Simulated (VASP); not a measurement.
## NaTaO: single point with PBE

The system is NaTaO.

```xyz
3
Lattice="2.9442 0.0000 0.0000 -1.4721 2.5498 0.0000 0.0000 0.0000 5.8975" Properties=species:S:1:pos:R:3 pbc="T T T"
Na    0.0000    1.6998    0.4321
Ta    0.0000    0.0000    3.4102
O     1.4721    0.8499    2.0552
```

The cell was generated, and may not be a known phase.

```yaml
Program: VASP 6.6.1
Task: single point
Functional: PBE
Potentials_or_basis: VASP PAW PBE potentials, release 64 (Na_pv, Ta_pv, O)
Cutoff: 600 eV
k_mesh: 6 × 6 × 4
Occupations: gaussian, width 0.1 eV
Spin: no spin polarisation
```

```json
{
 "Pressure": "0.2 GPa",
 "Largest force": "0.007 eV/Å",
 "Band gap on the k mesh": "0.45 eV (least direct gap 1.01 eV)"
}
```

Forces in eV/Å, atoms in the order of the input:
```
Na   0.000  0.000 -0.002
Ta   0.000  0.000 -0.005
O    0.000  0.000  0.007
```

Stress tensor (GPa, compression positive):
```
 0.31  0.00  0.00
 0.00  0.31  0.00
 0.00  0.00 -0.02
```

Levels at points of the mesh, in eV from the valence-band top:
| k point | band 8 | band 9 | band 10 | band 11 | band 12 | band 13 | band 14 | band 15 | band 16 | band 17 |
| --- | --- | --- | --- | --- | --- | --- | --- | --- | --- | --- |
| (0.00, 0.00, 0.00) | -6.84 | -4.14 | -4.14 | -3.51 | -0.26 | 1.61 | 1.61 | 4.19 | 4.28 | 4.28 |
| (0.50, 0.00, 0.00) | -6.76 | -5.49 | -4.47 | -1.52 | 0.00 | 1.36 | 4.12 | 5.59 | 6.08 | 6.66 |
| (0.00, 0.00, 0.50) | -7.08 | -4.14 | -4.14 | -2.30 | -1.35 | 1.60 | 1.60 | 2.75 | 4.30 | 4.30 |
| (0.50, 0.00, 0.50) | -6.75 | -5.48 | -4.47 | -1.39 | -0.17 | 1.39 | 4.13 | 5.24 | 6.08 | 6.54 |

Run time: 19 s on 1 thread of Intel Xeon 8259CL (shared host), peak memory 0.18 GiB.

Caveat: spin-orbit coupling is left out, which moves the levels of the heavy elements. A k mesh can miss the band edges.
